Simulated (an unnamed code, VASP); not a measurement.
**One calculation of AlGaN2, two programs**

```xyz
8
Lattice="-3.1234 0.0000 0.0000 0.0000 5.3976 0.0032 1.5617 -2.7018 -5.0505" Properties=species:S:1:pos:R:3 pbc="T T T"
Al    0.0000    1.7927   -0.0174
Al   -1.5617    0.8949   -2.5205
Ga   -1.5617    4.4977    0.0120
Ga    0.0000    3.6048   -2.5344
N    -1.5617   -0.8664   -3.1782
N     0.0000    1.7635   -3.1025
N    -1.5617    0.9274   -0.6256
N     0.0000    3.5708   -0.6058
```

Alike in both runs: functional LDA; k mesh 6 × 6 × 6; occupations gaussian, width 0.1 eV; no spin polarisation.

The unnamed code relaxed the structure, and its values are those at the end. VASP's run is a single point on that final structure, the one shown.

|  | VASP | unnamed code |
| --- | --- | --- |
| version | VASP 6.6.1 | unnamed code |
| potentials or method | VASP PAW LDA potentials, release 64 (Al, Ga_d, N), cutoff 600 eV | scalar-relativistic, plane waves, PAW |
| valence electrons in the cell | 52 | 52 |

|  | VASP | unnamed code | unnamed code less VASP |
| --- | --- | --- | --- |
| gap on the k mesh at the Fermi level (eV) | 3.17 | 3.16 | -0.010 |
| least direct gap on the mesh (eV) | 3.17 | 3.16 | -0.010 |
| pressure (GPa) | 0.7 | -0.1 | -0.79 |
| rms of the force components (eV/Å) | 0.018 | 0.012 | -0.0057 |

The unnamed code warns that its potentials were made for another functional, while VASP's fit it. LDA's correlation is that of Perdew and Zunger in VASP and of Perdew and Wang (1992) in the unnamed code.

How long it took:

|  | unnamed code | VASP |
| --- | --- | --- |
| wall time | 9.9 s | not given |
| run on | 8 threads | 1 core |
| processor | AMD EPYC 7R43 (Zen 3) | virtual AMD Turin |
| launch command | `dft run input.yaml --threads 8 --pin off --max-ram 22528MiB --backend cpu --events-out ev --progress --plain --runs-dir out` | `mpirun -np 1 vasp_std > vasp.out` |

Each run was timed once on a host shared with other jobs, which can slow it. The unnamed code's time covers its whole relaxation, of 5 steps. The unnamed code was a development build.
